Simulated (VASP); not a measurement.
Input of a VASP 6.6.1 run:

The input INCAR:

```
SYSTEM = BaTiO3
  PREC = Accurate
  ENCUT = 600
  EDIFF = 1E-6
  ISMEAR = 0
  SIGMA = 0.1
  LREAL = .False.
  LASPH = .True.
  NELM = 200
  ALGO = Normal
  ISIF = 2
  LWAVE = .False.
  LCHARG = .True.
  LMAXMIX = 4
  LDAU = .True.
  LDAUTYPE = 2
  LDAUL = -1 2 -1
  LDAUU = 0 4 0
  LDAUJ = 0 0 0
  LDAUPRINT = 1
  GGA = PE
  LELF = .True.
  LVHAR = .True.
  NBANDS = 28
  GGA_COMPAT = .False.
```

The input KPOINTS:

```
regular mesh
0
Gamma
  4 4 4
  0 0 0
```

File POSCAR:

```
BaTiO3
1.0
    3.9833338700      0.0000000000      0.0000000000
    0.0000000000      2.8625951084      2.8753395310
    0.0000000000     -2.8625951084      2.8753395310
Ba Ti O
1 1 3
Direct
    0.0000000000      0.0034138500      0.0034138500
    0.5000000000      0.5185038200      0.5185038200
    0.5000000000      0.9784256700      0.4913519000
    0.5000000000      0.4913519000      0.9784256700
    0.0000000000      0.4882047600      0.4882047600
```

Potentials or basis: VASP PAW PBE potentials, release 64 (Ba_sv, Ti_sv, O).

The run is started by

```sh
$ cat potpaw_PBE.64/Ba_sv/POTCAR potpaw_PBE.64/Ti_sv/POTCAR potpaw_PBE.64/O/POTCAR > POTCAR
$ mpirun -np 1 vasp_std > vasp.out
```

Predict the pressure.

6.2 GPa.

Estimate the largest force.

0.866 eV/Å.

Estimate the band gap on the k mesh.

2.58 eV (least direct gap 3.03 eV).

Eigenvalues of the final occupation matrices:
```tsv
site	spin	trace	eigenvalues
site 2 d	1	0.82	0.11 0.11 0.12 0.24 0.25
site 2 d	2	0.82	0.11 0.11 0.12 0.24 0.25
```

Caveat: the cell stands under pressure; spin-orbit coupling is left out, which moves the levels of the heavy elements. A k mesh can miss the band edges.

The PBE+U single point behind this (5 atoms in its input) took 43 s of wall time on one MPI rank of virtual AMD Turin. The host was shared, so the time is rough.
